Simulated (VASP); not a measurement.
The system is ZnO.

```xyz
4
Lattice="3.0252 0.0000 0.0000 -1.5126 2.6199 0.0000 0.0000 0.0000 5.1921" Properties=species:S:1:pos:R:3 pbc="T T T"
Zn    0.0000    0.0000    0.0000
Zn    0.0000    0.0000    2.5960
O     0.0000    1.7466    1.2980
O     1.5126    0.8733    3.8941
```

| Quantity | Value |
| --- | --- |
| Program | VASP 6.6.1 |
| Task | relaxation of cell and atoms |
| Functional | LDA |
| Potentials or basis | VASP PAW LDA potentials, release 64 (Zn, O) |
| Cutoff | 600 eV |
| k mesh | 12 × 12 × 4 |
| Occupations | fermi-dirac, width 0.02 eV |
| Spin | no spin polarisation |

At the start: pressure -13.1 GPa; volume 10.29 Å³/atom.

**Question.** Where does the relaxation end?

**Answer.** Over 9 steps the energy falls by 33.4 meV/atom and the volume is 9.52 Å³/atom (-7.4 %); space group P6_3/mmc (No. 194, to 0.1 Å) before and after.

Step by step:
```csv
step,energy change (eV),largest force (eV/Å),pressure (GPa),volume (Å³)
1,0.0000,0.0000,-13.13,41.15
2,-0.0740,0.0000,10.85,36.33
3,-0.1331,0.0000,-0.18,38.14
4,-0.1331,0.0000,0.07,38.08
5,-0.1334,0.0000,0.37,38.07
6,-0.1334,0.0000,0.29,38.06
7,-0.1334,0.0000,-0.34,38.15
8,-0.1334,0.0000,-0.12,38.11
9,-0.1334,0.0000,-0.01,38.09
```

Final structure:
```
Zn O
1.0
     2.94777    0.00000    0.00000
    -1.47388    2.55284    0.00000
     0.00000    0.00000    5.06201
Zn O
2 2
Direct
  0.00000 0.00000 0.00000
  0.00000 0.00000 0.50000
  0.33333 0.66667 0.25000
  0.66667 0.33333 0.75000
```

The LDA cell relaxation behind this (4 atoms in its input) took 1.8 min of wall time on one MPI rank of Intel Xeon 6975P-C (Granite Rapids). Command: `mpirun -np 1 vasp_std > vasp.out`. The host was shared with other jobs.
